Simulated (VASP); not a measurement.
# Hf4Si3O16 (a cell with a defect) (vacancy hop of Si) in VASP: single point with PBE

Aim: the single point of Hf4Si3O16 (a cell with a defect) (vacancy hop of Si) with PBE.

All numbers are computed with VASP 6.6.1; they aren't measurements. Logs are shortened: lines on timing, memory, paths and dates and some standing lists are left out, and cuts for length are marked.

## Step 1: The cell of the first run

The cell holds a defect, 23 atoms: a = 6.645 Å, b = 6.645 Å, c = 6.014 Å, α = 90.00°, β = 90.00°, γ = 90.00°.

## Step 2: Single point, PBE

Input file INCAR:

```
SYSTEM = Hf4Si3O16
PREC     = Accurate       ! precision mode
ENCUT    = 520            ! plane-wave cutoff, eV
EDIFF    = 1E-6           ! SCF threshold, eV
ISMEAR   = -1             ! smearing method
SIGMA    = 0.01           ! smearing width, eV
LREAL    = .False.        ! projectors in reciprocal space
LASPH    = .True.         ! aspherical terms in the spheres
NELM     = 120            ! most SCF steps
ALGO     = Normal         ! electronic algorithm
ISIF     = 2              ! what is computed and relaxed
LWAVE    = .False.        ! write WAVECAR
LCHARG   = .False.        ! write CHGCAR
GGA      = PE             ! functional
NELECT   = 152.0        
NBANDS   = 91             ! bands
GGA_COMPAT= .False.
```

Input file KPOINTS:

```
regular mesh
0
Gamma
  1 1 1
  0 0 0
```

Input file POSCAR:

```
Hf4Si3O16
1.0
    6.6453439200      0.0000000000      0.0000000000
    0.0000000000      6.6453439200      0.0000000000
    0.0000000000      0.0000000000      6.0143162900
Hf Si O
4 3 16
Direct
   -0.0017496461      0.0019666401     -0.0087785539
    0.4855182875      0.5025283928      0.4583167674
    0.0290141492      0.4999118240      0.2886346371
    0.5134295593      0.0033044189      0.7515640651
   -0.2436046982      0.5033272981      0.8724532843
    0.4977176561      0.0022656465      0.2426343959
    0.0139744460      0.0003552864      0.5003509717
    0.0249607849      0.8170349143      0.3300809110
    0.5669217493      0.2994246835      0.8192768325
    0.2102280961      0.4998099481      0.5761301589
    0.6968430913      0.0002293335      0.0952055017
    0.3187661956      0.0025681139      0.0596115972
    0.7927211990      0.5003754569      0.5834811192
    0.0239000422      0.1839957442      0.3303294846
    0.5669607240      0.7025974963      0.8160711481
    0.3028148767      0.5010661660      0.1695657413
    0.8146691977      0.0028109907      0.6477140230
   -0.0553861477      0.7052336277      0.9229085622
    0.4891965020      0.1859179923      0.4127807518
   -0.0550004641      0.3006055103      0.9261677856
    0.4851177063      0.8186009732      0.4126751704
    0.1929368917      0.0015087255      0.6834361217
    0.7207372647      0.5034943323      0.1611646201
```

Potentials or basis: VASP PAW PBE potentials, release 64 (Hf_pv, Si, O).

Run with:

```console
$ cat potpaw_PBE.64/Hf_pv/POTCAR potpaw_PBE.64/Si/POTCAR potpaw_PBE.64/O/POTCAR > POTCAR
$ mpirun -np 1 vasp_gam > vasp.out
```

OUTCAR:

```text
SYSTEM = Hf4Si3O16
   PREC = Accurate
   ENCUT = 520
   EDIFF = 1E-6
   ISMEAR = -1
   LREAL = .False.
   LASPH = .True.
   NELM = 120
   ISIF = 2
   GGA = PE
   NELECT = 152.0

 ion  position               nearest neighbor table
   1  0.998  0.002  0.991-  18 2.05  20 2.05  11 2.10  12 2.17  22 2.26  14 2.38   8 2.39  17 2.40
                             7 2.95   7 3.06   4 3.53   4 3.71   3 3.77   3 3.79
   2  0.486  0.503  0.458-  10 1.96  21 2.12  16 2.12  19 2.12  13 2.18  23 2.37  15 2.59   9 2.61
                             5 3.07   3 3.20   3 3.75   4 3.76   4 3.77
   3  0.029  0.500  0.289-  16 1.96  10 2.11  14 2.11   8 2.12  23 2.19  13 2.37  20 2.61  18 2.65
                             5 3.09   2 3.20   2 3.75   1 3.77   1 3.79
   4  0.513  0.003  0.752-   9 2.04  15 2.07  17 2.10  22 2.17  12 2.26  19 2.38  21 2.39  11 2.40
                             6 2.96   6 3.06   1 3.53   1 3.71   2 3.76   2 3.77
   5  0.756  0.503  0.872-  23 1.75  13 1.75  15 1.86  18 1.86  20 1.87   9 1.88   2 3.07   3 3.09

   6  0.498  0.002  0.243-  11 1.59  19 1.59  21 1.59  12 1.62   4 2.96   4 3.06
   7  0.014  0.000  0.500-   8 1.59  14 1.59  17 1.59  22 1.62   1 2.95   1 3.06
   8  0.025  0.817  0.330-   7 1.59   3 2.12   1 2.39
   9  0.567  0.299  0.819-   5 1.88   4 2.04   2 2.61
  10  0.210  0.500  0.576-   2 1.96   3 2.11
  11  0.697  0.000  0.095-   6 1.59   1 2.10   4 2.40
  12  0.319  0.003  0.060-   6 1.62   1 2.17   4 2.26
  13  0.793  0.500  0.583-   5 1.75   2 2.18   3 2.37
  14  0.024  0.184  0.330-   7 1.59   3 2.11   1 2.38
  15  0.567  0.703  0.816-   5 1.86   4 2.07   2 2.59
  16  0.303  0.501  0.170-   3 1.96   2 2.12
  17  0.815  0.003  0.648-   7 1.59   4 2.10   1 2.40
  18  0.945  0.705  0.923-   5 1.86   1 2.05   3 2.65
  19  0.489  0.186  0.413-   6 1.59   2 2.12   4 2.38
  20  0.945  0.301  0.926-   5 1.87   1 2.05   3 2.61
  21  0.485  0.819  0.413-   6 1.59   2 2.12   4 2.39
  22  0.193  0.002  0.683-   7 1.62   4 2.17   1 2.26
  23  0.721  0.503  0.161-   5 1.75   3 2.19   2 2.37

  LATTYP: Found a simple tetragonal cell.
 ALAT       =     6.6453439200
 C/A-ratio  =     0.9050421411

  Lattice vectors:

 A1 = (   6.6453439200,   0.0000000000,   0.0000000000)
 A2 = (   0.0000000000,   6.6453439200,   0.0000000000)
 A3 = (   0.0000000000,   0.0000000000,   6.0143162900)

Analysis of symmetry for initial positions (statically):
=====================================================================
 Subroutine PRICEL returns:
 Original cell was already a primitive cell.

 Routine SETGRP: Setting up the symmetry group for a
 simple tetragonal supercell.

 Subroutine GETGRP returns: Found  1 space group operations
 (whereof  1 operations were pure point group operations)
[... 142 lines left out ...]
   POTIM  = 0.5000    time-step for ionic-motion
   TEBEG  =    0.0;   TEEND  =   0.0 temperature during run
   PSTRESS=    0.0 pullay stress
   NELECT =     152.0000    total number of electrons
   NUPDOWN=      -1.0000    fix difference up-down
   EMIN   =  10.00;   EMAX   =-10.00  energy-range for DOS
   EFERMI =   0.00;   METHOD = LEGACY
   ISMEAR =    -1;   SIGMA  =   0.01  broadening in eV -4-tet -1-fermi 0-gaus
   EFERMI_NEDOS =   21; number of points for ismear=-14 and -15
   IALGO  =     38    algorithm
   IMIX   =      4    mixing-type and parameters
     AMIX     =   0.40;   BMIX     =  1.00
     AMIX_MAG =   1.60;   BMIX_MAG =  1.00
  volume/ion in A,a.u.               =      11.55        77.93
  Fermi-wavevector in a.u.,A,eV,Ry     =   1.359197  2.568509 25.135615  1.847416
  Thomas-Fermi vector in A             =   2.485965
   LORBIT       =      0    0 simple, 1 ext, 2 COOP (PROOUT), +10 PAW based schemes
   GGA     = PE    functional components
   LHFCALC =     F    Hartree Fock is set to
   AEXX    =    0.0000 exact exchange contribution
   IVDW    =     0    specifies the selected vdW correction
   LEPSILON=     F    determine dielectric tensor
   LRPA    =     F    only Hartree local field effects (RPA)
 non-spin polarized calculation
  energy-cutoff  :      520.00
  volume of cell :      265.60
 maximum number of plane-waves:      3592
 NGX is ok and might be reduce to    50
   NGX = 25   NGY = 25   NGZ = 23

 number of electron     152.0000000 magnetization

 Free energy of the ion-electron system (eV)
  ---------------------------------------------------
  ext. energy  EPLUGINS =         0.00000000
  ---------------------------------------------------
  free energy    TOTEN  =      -182.43620898 eV

  energy without entropy =     -182.43620898  energy(sigma->0) =     -182.43620898

 E-fermi :   3.8926     XC(G=0): -10.8633

 val. band max:        3.5512288394   @ k =   0.0000   0.0000   0.0000
 cond. band min:       7.5915514191   @ k =   0.0000   0.0000   0.0000
 fundamental gap:      4.0403225797
 Fermi energy:         3.8925571454

 k-point     1 :       0.0000    0.0000    0.0000
  band No.  band energies     occupation
      1     -27.7036      2.00000
      2     -27.6630      2.00000
      3     -27.6332      2.00000
      4     -27.5186      2.00000
      5     -27.3719      2.00000
      6     -27.3390      2.00000
[... 80 lines left out ...]
     87       8.9324      0.00000
     88       9.0170      0.00000
 [bands above 88 left out]

------------------------ aborting loop because EDIFF is reached ----------------------------------------

  FORCE on cell =-STRESS in cart. coord.  units (eV):
  Direction    XX          YY          ZZ          XY          YZ          ZX
  --------------------------------------------------------------------------------------
  -------------------------------------------------------------------------------------
  Total       28.8194047     23.1931033     41.2769447     -0.1296491     -0.2792876     -4.5715920
  in kB      173.8498819    139.9098387    248.9986189     -0.7820939     -1.6847718    -27.5776245
  external PRESSURE =     187.5861132 kB  Pullay stress =       0.0000000 kB

 VOLUME and BASIS-vectors are now :
 -----------------------------------------------------------------------------
  energy-cutoff  :      520.00
  volume of cell :      265.60
      direct lattice vectors                 reciprocal lattice vectors
     6.645343920  0.000000000  0.000000000     0.150481301  0.000000000  0.000000000
     0.000000000  6.645343920  0.000000000     0.000000000  0.150481301  0.000000000
     0.000000000  0.000000000  6.014316290     0.000000000  0.000000000  0.166269939

 POSITION                                       TOTAL-FORCE (eV/Angst)
 -----------------------------------------------------------------------------------
      6.63372      0.01307      5.96152        -0.057702     -0.002688     -0.011883
      3.22644      3.33947      2.75646        -0.074481      0.013154     -0.072725
      0.19281      3.32209      1.73594         0.035504      0.023532      0.037684
      3.41192      0.02196      4.52014         0.064632     -0.035857      0.019364
      5.02651      3.34478      5.24721         0.046045     -0.035658     -0.012048
      3.30750      0.01506      1.45928         0.001754     -0.046310     -0.004093
[... 15 lines left out ...]
      1.28213      0.01003      4.11040         0.125495      0.012083      0.086912
      4.78955      3.34589      0.96930         0.041285      0.006979      0.127314
 -----------------------------------------------------------------------------------
    total drift:                               -0.000026      0.001766      0.000223

  FREE ENERGIE OF THE ION-ELECTRON SYSTEM (eV)
  ---------------------------------------------------
  free  energy   TOTEN  =      -182.4362089801 eV

  energy  without entropy=     -182.4362089801  energy(sigma->0) =     -182.43620898
```

OSZICAR:

```text
N       E                     dE             d eps       ncg     rms          rms(c)
DAV:   1     0.145139998999E+04    0.14514E+04   -0.10003E+05   190   0.173E+03
DAV:   2    -0.112123142592E+03   -0.15635E+04   -0.15214E+04   241   0.439E+02
DAV:   3    -0.219276313494E+03   -0.10715E+03   -0.10653E+03   204   0.111E+02
DAV:   4    -0.221885137073E+03   -0.26088E+01   -0.25976E+01   220   0.185E+01
DAV:   5    -0.221939692017E+03   -0.54555E-01   -0.54439E-01   212   0.255E+00    0.109E+02
DAV:   6    -0.182662685602E+03    0.39277E+02   -0.19877E+02   204   0.447E+01    0.936E+01
DAV:   7    -0.182487248274E+03    0.17544E+00   -0.90278E+00   220   0.110E+01    0.626E+01
DAV:   8    -0.182504670729E+03   -0.17422E-01   -0.13081E+00   228   0.513E+00    0.160E+01
DAV:   9    -0.182432806520E+03    0.71864E-01   -0.29177E-01   212   0.224E+00    0.331E+00
DAV:  10    -0.182435135302E+03   -0.23288E-02   -0.43141E-02   228   0.748E-01    0.770E-01
DAV:  11    -0.182435255004E+03   -0.11970E-03   -0.52283E-03   204   0.346E-01    0.687E-01
DAV:  12    -0.182436051997E+03   -0.79699E-03   -0.16072E-03   228   0.155E-01    0.127E-01
DAV:  13    -0.182436157088E+03   -0.10509E-03   -0.26876E-04   236   0.743E-02    0.586E-02
DAV:  14    -0.182436205883E+03   -0.48795E-04   -0.79863E-05   220   0.363E-02    0.213E-02
DAV:  15    -0.182436208320E+03   -0.24375E-05   -0.62547E-06   204   0.102E-02    0.280E-02
DAV:  16    -0.182436208980E+03   -0.65995E-06   -0.31011E-06   156   0.688E-03
   1 F= -.18243621E+03 E0= -.18243621E+03  d E =-.109106E-14
```

Wall time 34 s (1 thread of AMD EPYC 7R43 (Zen 3), shared host); peak memory 0.28 GiB.

Results:

```
Free energy   : -182.4362 eV
Largest force : 0.216 eV/Å
```

Forces on the atoms (eV/Å):
```
Hf  -0.058 -0.003 -0.012
Hf  -0.074  0.013 -0.073
Hf   0.036  0.024  0.038
Hf   0.065 -0.036  0.019
Si   0.046 -0.036 -0.012
Si   0.002 -0.046 -0.004
Si  -0.027  0.011  0.049
O   -0.003 -0.178 -0.071
O   -0.006 -0.104 -0.042
O    0.061  0.006 -0.144
O    0.168  0.018 -0.121
O   -0.116  0.007 -0.109
O   -0.048  0.004 -0.125
O    0.030  0.175 -0.124
O   -0.062  0.148 -0.049
O   -0.058  0.013  0.139
O   -0.165 -0.036  0.086
O    0.023  0.103  0.056
O   -0.022  0.160  0.116
O    0.026 -0.125  0.072
O    0.016 -0.140  0.096
O    0.125  0.012  0.087
O    0.041  0.007  0.127
```

Levels at points of the mesh, in eV from the Fermi level:
| k point | band 72 | band 73 | band 74 | band 75 | band 76 | band 77 | band 78 | band 79 | band 80 | band 81 |
| --- | --- | --- | --- | --- | --- | --- | --- | --- | --- | --- |
| (0.00, 0.00, 0.00) | -1.13 | -1.02 | -0.79 | -0.47 | -0.34 | 3.70 | 4.03 | 4.10 | 4.21 | 4.31 |

Caveat: the k points lie up to 1.04 Å⁻¹ apart; the cell carries a net charge on a neutralising background, which shifts energy and pressure; the cell is charged against a uniform background, so pressure and absolute levels hang on convention; spin-orbit coupling is left out, which moves the levels of the heavy elements.
